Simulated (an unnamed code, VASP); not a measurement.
**Ge: VASP beside the unnamed code**

```
CELL_PARAMETERS angstrom
5.28896 0.00000 0.00000
0.00000 5.28896 0.00000
0.00000 0.00000 5.28896
ATOMIC_POSITIONS crystal
Ge 0.00000 0.00000 0.00000
Ge 0.50000 0.50000 0.50000
Ge 0.25000 0.00000 0.50000
Ge 0.75000 0.00000 0.50000
Ge 0.50000 0.25000 0.00000
Ge 0.50000 0.75000 0.00000
Ge 0.00000 0.50000 0.25000
Ge 0.00000 0.50000 0.75000
```

Alike in both runs: functional LDA; k mesh 5 × 5 × 5; occupations fermi-dirac, width 0.1 eV; no spin polarisation.

The unnamed code relaxed the structure, and its values are those at the end. VASP's run is a single point on that final structure, the one shown.

|  | VASP | unnamed code |
| --- | --- | --- |
| version | VASP 6.6.1 | unnamed code |
| potentials or method | VASP PAW LDA potentials, release 64 (Ge_d), cutoff 520 eV | plane waves (420 eV) with PAW, scalar-relativistic |
| valence electrons in the cell | 112 | 112 |

The unnamed code gave:

| Property | Result |
| --- | --- |
| pressure (GPa) | 0.0 |

What did VASP give for the same quantities?

Pressure (GPa): -0.1.

LDA's correlation is that of Perdew and Zunger in VASP and of Perdew and Wang (1992) in the unnamed code.
